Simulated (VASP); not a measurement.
Set up this calculation in VASP 6.6.1, as the native input.

```
Task                   : relaxation of cell and atoms
Functional             : PBE
Potentials or basis    : VASP PAW PBE potentials, release 64 (Cd, S, O)
Cutoff                 : 600 eV
k mesh                 : 4 × 4 × 3
Occupations            : gaussian, width 0.15 eV
Spin                   : no spin polarisation
Dipole correction      : no
Further INCAR settings : ALGO = Normal; EDIFF = 1e-07; IBRION = 2; EDIFFG = -0.08; NSW = 36; ISIF = 3
```

The structure of Cd2SO lies in POSCAR:

```
Cd2SO
1.0
    3.6476909200      0.0000000000      0.0000000000
    0.0000000000      3.6476909200      0.0000000000
    0.0000000000      0.0000000000      4.9079447100
Cd S O
2 1 1
Direct
    0.0000000000      0.0000000000      0.0000000000
    0.5000000000      0.5000000000      0.5000000000
    0.0000000000      0.0000000000      0.5000000000
    0.5000000000      0.5000000000      0.0000000000
```

The cell was generated, and may not be a known phase.

These files were run (other wordings do the same):

INCAR

```
SYSTEM = Cd2SO
PREC     = Accurate       ! precision mode
ENCUT    = 600            ! plane-wave cutoff, eV
EDIFF    = 1E-7           ! SCF threshold, eV
ISMEAR   = 0              ! smearing method
SIGMA    = 0.15           ! smearing width, eV
LREAL    = .FALSE.        ! projectors in reciprocal space
LASPH    = .TRUE.         ! aspherical terms in the spheres
NELM     = 120            ! most SCF steps
ALGO     = Normal         ! electronic algorithm
ISIF     = 3              ! what is computed and relaxed
LWAVE    = .FALSE.        ! write WAVECAR
LCHARG   = .FALSE.        ! write CHGCAR
GGA      = PE             ! functional
IBRION   = 2              ! ionic algorithm
NSW      = 36             ! ionic steps
EDIFFG   = -0.08          ! ionic threshold
GGA_COMPAT= .FALSE.      
NELMIN   = 4
```

KPOINTS

```
Automatic mesh
0
G
  4 4 3
  0 0 0
```

Potentials or basis: VASP PAW PBE potentials, release 64 (Cd, S, O).

Launch:

```bash
$ cat potpaw_PBE.64/Cd/POTCAR potpaw_PBE.64/S/POTCAR potpaw_PBE.64/O/POTCAR > POTCAR
$ mpirun -np 1 vasp_std > vasp.out
```

It gave:

| Item | Value |
| --- | --- |
| Relaxed volume | 17.46 Å³/atom |
| Relaxed cell | a = 3.717 Å, b = 3.717 Å, c = 5.055 Å, α = 90.00°, β = 90.00°, γ = 90.00° |
| Space group after relaxing (to 0.1 Å) | P4/mmm (No. 123) |
| Energy gained by relaxing | 23.9 meV/atom |
| Ionic steps | 3 |
| Pressure after relaxing | -0.1 GPa |
| Band gap on the k mesh | 0.19 eV (least direct gap 0.80 eV) |

Caveat: the k points lie up to 0.42 Å⁻¹ apart in the final cell; semilocal functionals underestimate gaps, and a narrow one can read as zero.

Wall time 2.1 min on 1 thread of Intel Xeon 8481C, on a shared host, peak memory 0.2 GiB.
